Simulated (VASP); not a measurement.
# CO in VASP: a series of runs

Aim: see how the results for CO move with the level of theory and the settings. Levels: revPBE, HSE06, PBE+D3(BJ), LDA. Tasks: single point.

Everything below comes from runs of VASP 6.6.1. Logs are shortened: lines on timing, memory, paths and dates and some standing lists are left out, and cuts for length are marked.

### Step 1. The cell of the first run

The cell holds a molecule in a box, 2 atoms: a = 12.000 Å, b = 12.500 Å, c = 14.000 Å, α = 90.00°, β = 90.00°, γ = 90.00°.

### Step 2. Single point, revPBE

File INCAR:

```
SYSTEM = CO
  ALGO = Normal
  EDIFF = 1E-6
  ENCUT = 520
  GGA = RE
  GGA_COMPAT = .FALSE.
  ISIF = 2
  ISMEAR = 0
  LASPH = .TRUE.
  LCHARG = .FALSE.
  LREAL = .FALSE.
  LWAVE = .FALSE.
  NBANDS = 12
  NELM = 120
  NELMDL = -8
  PREC = Accurate
  SIGMA = 0.01
```

File KPOINTS:

```
k-points
0
G
  1 1 1
  0 0 0
```

File POSCAR:

```
CO
1.0
   12.0000000000      0.0000000000      0.0000000000
    0.0000000000     12.5000000000      0.0000000000
    0.0000000000      0.0000000000     14.0000000000
C O
1 1
Direct
    0.5000000000      0.4960000000      0.4287420731
    0.5000000000      0.4960000000      0.5098293555
```

Potentials or basis: VASP PAW PBE potentials, release 64 (C, O).

Run with:

```bash
> cat potpaw_PBE.64/C/POTCAR potpaw_PBE.64/O/POTCAR > POTCAR
> mpirun -np 1 vasp_gam > vasp.out
```

OUTCAR:

```text
SYSTEM = CO
   EDIFF = 1E-6
   ENCUT = 520
   GGA = RE
   ISIF = 2
   ISMEAR = 0
   LASPH = .TRUE.
   LREAL = .FALSE.
   NELM = 120
   NELMDL = -8
   PREC = Accurate

 ion  position               nearest neighbor table
   1  0.500  0.496  0.429-   2 1.14
   2  0.500  0.496  0.510-   1 1.14

  LATTYP: Found a simple orthorhombic cell.
 ALAT       =    12.0000000000
 B/A-ratio  =     1.0416666667
 C/A-ratio  =     1.1666666667

  Lattice vectors:

 A1 = (  12.0000000000,   0.0000000000,   0.0000000000)
 A2 = (   0.0000000000,  12.5000000000,   0.0000000000)
 A3 = (   0.0000000000,   0.0000000000,  14.0000000000)

Analysis of symmetry for initial positions (statically):
=====================================================================
 Subroutine PRICEL returns:
 Original cell was already a primitive cell.

 Routine SETGRP: Setting up the symmetry group for a
 simple orthorhombic supercell.

 Subroutine GETGRP returns: Found  4 space group operations
 (whereof  2 operations were pure point group operations)
 out of a pool of  8 trial point group operations.

The static configuration has the point symmetry C_1h.
 The point group associated with its full space group is C_2v.

Analysis of symmetry for dynamics (positions and initial velocities):
=====================================================================
 Subroutine PRICEL returns:
 Original cell was already a primitive cell.

 Routine SETGRP: Setting up the symmetry group for a
 simple orthorhombic supercell.

 Subroutine GETGRP returns: Found  4 space group operations
 (whereof  2 operations were pure point group operations)
 out of a pool of  8 trial point group operations.

The dynamic configuration has the point symmetry C_1h.
 The point group associated with its full space group is C_2v.

 Subroutine INISYM returns: Found  4 space group operations
 (whereof  2 operations are pure point group operations),
 and found     1 'primitive' translations

----------------------------------------------------------------------------------------

                                     Primitive cell

  volume of cell :    2100.0000

  direct lattice vectors                    reciprocal lattice vectors
    12.000000000  0.000000000  0.000000000     0.083333333  0.000000000  0.000000000
     0.000000000 12.500000000  0.000000000     0.000000000  0.080000000  0.000000000
     0.000000000  0.000000000 14.000000000     0.000000000  0.000000000  0.071428571

  length of vectors
    12.000000000 12.500000000 14.000000000     0.083333333  0.080000000  0.071428571

  position of ions in fractional coordinates (direct lattice)
     0.500000000  0.496000000  0.428742073
     0.500000000  0.496000000  0.509829356

  ion indices of the primitive-cell ions
   primitive index   ion index
                 1           1
                 2           2

----------------------------------------------------------------------------------------

 KPOINTS: k-points

Automatic generation of k-mesh.
 Grid dimensions read from file:
 generate k-points for:    1    1    1

 Generating k-lattice:

  Cartesian coordinates                     Fractional coordinates (reciprocal lattice)
     0.083333333  0.000000000  0.000000000     1.000000000  0.000000000  0.000000000
     0.000000000  0.080000000  0.000000000     0.000000000  1.000000000  0.000000000
     0.000000000  0.000000000  0.071428571     0.000000000  0.000000000  1.000000000

  Length of vectors
     0.083333333  0.080000000  0.071428571

  Shift w.r.t. Gamma in fractional coordinates (k-lattice)
     0.000000000  0.000000000  0.000000000

 Subroutine IBZKPT returns following result:
 ===========================================

 Found      1 irreducible k-points:

 Following reciprocal coordinates:
            Coordinates               Weight
  0.000000  0.000000  0.000000      1.000000
   k-points           NKPTS =      1   k-points in BZ     NKDIM =      1   number of bands    NBANDS=     12
   number of dos      NEDOS =    301   number of ions     NIONS =      2
   total plane-waves  NPLWV = 933120
   dimension x,y,z NGX =    90 NGY =   96 NGZ =  108
   dimension x,y,z NGXF=   180 NGYF=  192 NGZF=  216
   ions per type =               1   1
   NGX,Y,Z   is equivalent  to a cutoff of  12.47, 12.77, 12.82 a.u.
   NGXF,Y,Z  is equivalent  to a cutoff of  24.94, 25.54, 25.65 a.u.
 SYSTEM =  CO
   PREC   = accura    normal or accurate (medium, high low for compatibility)
   ISTART =      0    job   : 0-new  1-cont  2-samecut
   ICHARG =      2    charge: 1-file 2-atom 10-const
   ISPIN  =      1    spin polarized calculation?
   LNONCOLLINEAR =      F non collinear calculations
   LSORBIT =      F    spin-orbit coupling
   LASPH  =      T    aspherical Exc in radial PAW
   ENCUT  =  520.0 eV  38.22 Ry    6.18 a.u.  22.31 23.24 26.03*2*pi/ulx,y,z
   NELM   =    120;   NELMIN=  2; NELMDL= -8     # of ELM steps
   EDIFF  = 0.1E-05   stopping-criterion for ELM
   LREAL  =      F    real-space projection
   EDIFFG = 0.1E-04   stopping-criterion for IOM
   NSW    =      0    number of steps for IOM
   IBRION =     -1    ionic relax: 0-MD 1-quasi-New 2-CG
   NFREE  =      0    steps in history (QN), initial steepest desc. (CG)
   ISIF   =      2    stress and relaxation
   ISYM   =      2    0-nonsym 1-usesym 2-fastsym
   POTIM  = 0.5000    time-step for ionic-motion
   TEBEG  =    0.0;   TEEND  =   0.0 temperature during run
   PSTRESS=    0.0 pullay stress
   NELECT =      10.0000    total number of electrons
   NUPDOWN=      -1.0000    fix difference up-down
   EMIN   =  10.00;   EMAX   =-10.00  energy-range for DOS
   EFERMI =   0.00;   METHOD = LEGACY
   ISMEAR =     0;   SIGMA  =   0.01  broadening in eV -4-tet -1-fermi 0-gaus
   EFERMI_NEDOS =   21; number of points for ismear=-14 and -15
   IALGO  =     38    algorithm
   IMIX   =      4    mixing-type and parameters
     AMIX     =   0.40;   BMIX     =  1.00
     AMIX_MAG =   1.60;   BMIX_MAG =  1.00
  volume/ion in A,a.u.               =    1050.00      7085.75
  Fermi-wavevector in a.u.,A,eV,Ry     =   0.275424  0.520476  1.032116  0.075858
  Thomas-Fermi vector in A             =   1.119064
   LORBIT       =      0    0 simple, 1 ext, 2 COOP (PROOUT), +10 PAW based schemes
   GGA     = RE    functional components
   LHFCALC =     F    Hartree Fock is set to
   AEXX    =    0.0000 exact exchange contribution
   IVDW    =     0    specifies the selected vdW correction
   LEPSILON=     F    determine dielectric tensor
   LRPA    =     F    only Hartree local field effects (RPA)
 non-spin polarized calculation
 Gauss-broadening in eV      SIGMA  =   0.01
  energy-cutoff  :      520.00
  volume of cell :     2100.00
 maximum number of plane-waves:     28286
 NGX is ok and might be reduce to    90

 number of electron      10.0000000 magnetization

 Free energy of the ion-electron system (eV)
  ---------------------------------------------------
  ext. energy  EPLUGINS =         0.00000000
  ---------------------------------------------------
  free energy    TOTEN  =       -14.49287266 eV

  energy without entropy =      -14.49287266  energy(sigma->0) =      -14.49287266

 E-fermi :  -8.8801     XC(G=0):  -0.3468

 val. band max:       -8.9572391166   @ k =   0.0000   0.0000   0.0000
 cond. band min:      -1.9352728150   @ k =   0.0000   0.0000   0.0000
 fundamental gap:      7.0219663016
 Fermi energy:        -8.8800610415

 k-point     1 :       0.0000    0.0000    0.0000
  band No.  band energies     occupation
      1     -29.2989      2.00000
      2     -13.9568      2.00000
      3     -11.6698      2.00000
      4     -11.6698      2.00000
      5      -8.9572      2.00000
      6      -1.9353      0.00000
      7      -1.9352      0.00000
      8      -0.2213      0.00000
      9       0.4795      0.00000
     10       0.5996      0.00000
     11       0.7100      0.00000
     12       0.8656      0.00000

------------------------ aborting loop because EDIFF is reached ----------------------------------------

  FORCE on cell =-STRESS in cart. coord.  units (eV):
  Direction    XX          YY          ZZ          XY          YZ          ZX
  --------------------------------------------------------------------------------------
  -------------------------------------------------------------------------------------
  Total       -0.0386665     -0.0385188      1.4852509      0.0000000      0.0000000      0.0000000
  in kB       -0.0295003     -0.0293876      1.1331597      0.0000000      0.0000000      0.0000000
  external PRESSURE =       0.3580906 kB  Pullay stress =       0.0000000 kB

 VOLUME and BASIS-vectors are now :
 -----------------------------------------------------------------------------
  energy-cutoff  :      520.00
  volume of cell :     2100.00
      direct lattice vectors                 reciprocal lattice vectors
    12.000000000  0.000000000  0.000000000     0.083333333  0.000000000  0.000000000
     0.000000000 12.500000000  0.000000000     0.000000000  0.080000000  0.000000000
     0.000000000  0.000000000 14.000000000     0.000000000  0.000000000  0.071428571

 POSITION                                       TOTAL-FORCE (eV/Angst)
 -----------------------------------------------------------------------------------
      6.00000      6.20000      6.00239         0.000000      0.000000     -1.357151
      6.00000      6.20000      7.13761         0.000000      0.000000      1.357151
 -----------------------------------------------------------------------------------
    total drift:                                0.000000      0.000044     -0.001809

  FREE ENERGIE OF THE ION-ELECTRON SYSTEM (eV)
  ---------------------------------------------------
  free  energy   TOTEN  =       -14.4928726629 eV

  energy  without entropy=      -14.4928726629  energy(sigma->0) =      -14.49287266
```

Wall time 3.7 min (1 thread of Intel Xeon 8481C, shared host); peak memory 1.5 GiB.

Results:

- Free energy: -14.4929 eV
- Largest force: 1.357 eV/Å
- Gap between the frontier levels: 7.02 eV

Forces in eV/Å, atoms in the order of the input:
```
C    0.000  0.000 -1.357
O    0.000  0.000  1.357
```

Caveat: the PAW data sets were made with another functional, which shifts forces and pressure a little.

### Step 3. Single point, HSE06

POSCAR is that of step 2.

File INCAR.step1:

```
PREC = Accurate ; ENCUT = 520
EDIFF = 1E-5 ; ISMEAR = 0
SIGMA = 0.01 ; LREAL = False
LASPH = True ; NELM = 120
ALGO = Normal ; ISIF = 2
LWAVE = True ; LCHARG = False
NBANDS = 12 ; GGA = PE
GGA_COMPAT = False ; NELMDL = -8
```

File INCAR.step2:

```
PREC = Accurate ; ENCUT = 520
EDIFF = 1E-6 ; ISMEAR = 0
SIGMA = 0.01 ; LREAL = False
LASPH = True ; NELM = 120
ALGO = Normal ; ISIF = 2
LWAVE = False ; LCHARG = False
GGA = PE ; LHFCALC = True
HFSCREEN = 0.2079 ; PRECFOCK = Normal
NBANDS = 12 ; ISTART = 1
GGA_COMPAT = False
```

File KPOINTS:

```
Automatic mesh
0
Gamma
  1 1 1
```

Potentials or basis: VASP PAW PBE potentials, release 64 (C, O).

Run with:

```bash
> cat potpaw_PBE.64/C/POTCAR potpaw_PBE.64/O/POTCAR > POTCAR
> cp INCAR.step1 INCAR
> mpirun -np 1 vasp_gam > vasp.out
> cp INCAR.step2 INCAR
> mpirun -np 1 vasp_gam > vasp.out
```

Run time: 8.4 min. Hardware: 1 thread of Intel Xeon 8481C, shared host; peak memory 1.6 GiB.

It converged, with:

```yaml
Free_energy: -18.1900 eV
Largest_force: 0.470 eV/Å
Gap_between_the_frontier_levels: 9.10 eV
```

Forces on the atoms (eV/Å):
```
C    0.000  0.000  0.470
O    0.000  0.000 -0.470
```

Levels at points of the mesh, in eV from the valence-band top:
| k point | band 3 | band 4 | band 5 | band 6 | band 7 | band 8 |
| --- | --- | --- | --- | --- | --- | --- |
| (0.00, 0.00, 0.00) | -2.69 | -2.69 | 0.00 | 9.10 | 9.10 | 10.16 |

Caveat: the PAW data sets were made with another functional, which shifts forces and pressure a little.

### Step 4. Single point, PBE+D3(BJ)

File INCAR:

```
SYSTEM = CO
PREC = Accurate
ENCUT = 520
EDIFF = 1E-6
ISMEAR = 0
SIGMA = 0.01
LREAL = .False.
LASPH = .True.
NELM = 120
ALGO = Normal
ISIF = 2
LWAVE = .False.
LCHARG = .False.
GGA = PE
IVDW = 12
NBANDS = 12
GGA_COMPAT = .False.
NELMDL = -8
```

File KPOINTS:

```
Automatic mesh
0
Gamma
  1 1 1
  0 0 0
```

POSCAR is that of step 3.

Run with:

```bash
> cat potpaw_PBE.64/C/POTCAR potpaw_PBE.64/O/POTCAR > POTCAR
> mpirun -np 1 vasp_gam > vasp.out
```

Wall time 2.7 min (1 thread of Intel Xeon 8481C, shared host); peak memory 1.5 GiB.

Results (log left out):

- Free energy: -14.7993 eV
- Largest force: 0.939 eV/Å
- Gap between the frontier levels: 6.97 eV
- Dispersion energy per atom: -0.006 eV

Forces on the atoms (eV/Å):
```
C    0.000  0.000 -0.939
O    0.000  0.000  0.939
```

Levels at points of the mesh, in eV from the valence-band top:
| k point | band 1 | band 2 | band 3 | band 4 | band 5 | band 6 | band 7 | band 8 | band 9 | band 10 |
| --- | --- | --- | --- | --- | --- | --- | --- | --- | --- | --- |
| (0.00, 0.00, 0.00) | -20.33 | -5.00 | -2.76 | -2.76 | 0.00 | 6.97 | 6.97 | 8.83 | 9.52 | 9.63 |

[end of part 1 of 2]
